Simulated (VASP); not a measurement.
CaO:

```
Ca O
1.0
     0.00000    2.45350    2.45350
     2.45350    0.00000    2.45350
     2.45350    2.45350    0.00000
Ca O
1 1
Direct
  0.00000 0.00000 0.00000
  0.50000 0.50000 0.50000
```

| Quantity | Value |
| --- | --- |
| Program | VASP 6.6.1 |
| Task | relaxation of cell and atoms |
| Functional | r2SCAN |
| Potentials or basis | VASP PAW PBE potentials, release 64 (Ca_sv, O) |
| Cutoff | 660 eV |
| k mesh | 6 × 6 × 6 |
| Occupations | gaussian, width 0.02 eV |
| Spin | no spin polarisation |

At the start: pressure -6.3 GPa; volume 14.77 Å³/atom.

**Question.** How do energy, volume and symmetry change on relaxing?

**Answer.** Over 3 steps the energy falls by 18.3 meV/atom and the volume is 13.89 Å³/atom (-6.0 %); space group Fm-3m (No. 225, to 0.1 Å) before and after.

Step by step:
| step | energy change (eV) | largest force (eV/Å) | pressure (GPa) | volume (Å³) |
| --- | --- | --- | --- | --- |
| 1 | 0.0000 | 0.0000 | -6.31 | 29.54 |
| 2 | -0.0308 | 0.0000 | 2.96 | 27.12 |
| 3 | -0.0367 | 0.0000 | 0.01 | 27.77 |

Final structure:
```xyz
2
Lattice="0.0000 2.4037 2.4037 2.4037 0.0000 2.4037 2.4037 2.4037 0.0000" Properties=species:S:1:pos:R:3 pbc="T T T"
Ca    0.0000    0.0000    0.0000
O     2.4037    2.4037    2.4037
```

Caveat: the PAW data sets were made with another functional, which shifts forces and pressure a little.

Timing: the r2SCAN cell relaxation behind this (2 atoms in its input) needed 5.9 min on one MPI rank of Intel Xeon 8259CL. Command: `mpirun -np 1 vasp_std > vasp.out`. The host was shared with other jobs, which can slow a run.
